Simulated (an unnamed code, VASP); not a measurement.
## Two plane-wave programs on AlIn

The input INCAR:

```
SYSTEM = AlIn
  ALGO = Fast
  EDIFF = 1E-6
  EDIFFG = -0.04
  ENCUT = 600
  GGA = PE
  IBRION = 2
  ISIF = 3
  ISMEAR = 0
  LASPH = .True.
  LCHARG = .False.
  LREAL = .False.
  LWAVE = .False.
  NELM = 80
  NSW = 90
  PREC = Accurate
  SIGMA = 0.1
```

File KPOINTS:

```
k-points
0
Gamma
  6 6 4
  0 0 0
```

POSCAR

```
AlIn
1.0
    3.1991470700      0.0000000000      0.0000000000
   -1.5995735300      2.7705426300      0.0000000000
    0.0000000000      0.0000000000      4.5082855200
Al In
1 1
Direct
    0.0000000000      0.0000000000      0.0000000000
    0.0000000000      0.0000000000      0.5000000000
```

Input for the unnamed code:

```yaml
crystal:
  lattice:
    - [3.19914707, 0.0, 0.0]
    - [-1.59957353, 2.77054263, 0.0]
    - [0.0, 0.0, 4.50828552]
  atoms:
    - { symbol: Al, position: [0.0, 0.0, 0.0] }
    - { symbol: In, position: [0.0, 0.0, 0.5] }
basis:
  ecutwfc: 420
kpoints:
  mp_grid: { grid: [6, 6, 4] }
hamiltonian:
  xc: pbe
scf:
  occupations: { method: gaussian, width: 0.1 }
  lower_state_search: "off"
output:
  forces: true
  stress: true
  eigenvalues: true
relax:
  adjacent_minimum: "off"
  f_tol: 0.04
  max_steps: 70
  cell: { stress_tol: 0.4 }
```

Alike in both runs: task relaxation of cell and atoms; functional PBE; k mesh 6 × 6 × 4; occupations gaussian, width 0.1 eV; no spin polarisation.

|  | VASP | unnamed code |
| --- | --- | --- |
| version | VASP 6.6.1 | unnamed code |
| potentials or method | VASP PAW PBE potentials, release 64 (Al, In_d), cutoff 600 eV | scalar-relativistic, plane waves, PAW |
| valence electrons in the cell | 16 | 16 |

```csv
,VASP,unnamed code,unnamed code less VASP
"gap on the k mesh at the Fermi level, each at its own relaxed structure (eV)",none,none,-
relaxed volume (Å³/atom),23.57,23.54,-0.025
relaxed length of the cell vector where the two differ most in proportion (Å),5.685,5.675,-0.0106
```

A gap of «none» marks a metal or a gap that the smearing closes.

The k mesh is coarse, so the values compare programs but aren't converged. Noted on VASP's run: the volume moved by over 15 %.

Time and hardware:

|  | unnamed code | VASP |
| --- | --- | --- |
| wall time | 9.2 s | not given |
| run on | 1 thread | 1 core |
| processor | Arm Neoverse V2 | Intel Xeon 6975P-C (Granite Rapids) |
| launch command | `dft run input.yaml --threads 1 --pin off --max-ram 2048MiB --backend cpu --events-out ev --progress --plain --runs-dir out` | `mpirun -np 1 vasp_std > vasp.out` |

Each time is that of a single run on a shared host, so it is rough. The unnamed code's time covers its whole relaxation, of 12 steps. The unnamed code was a development build. These times show the scale of the cost.
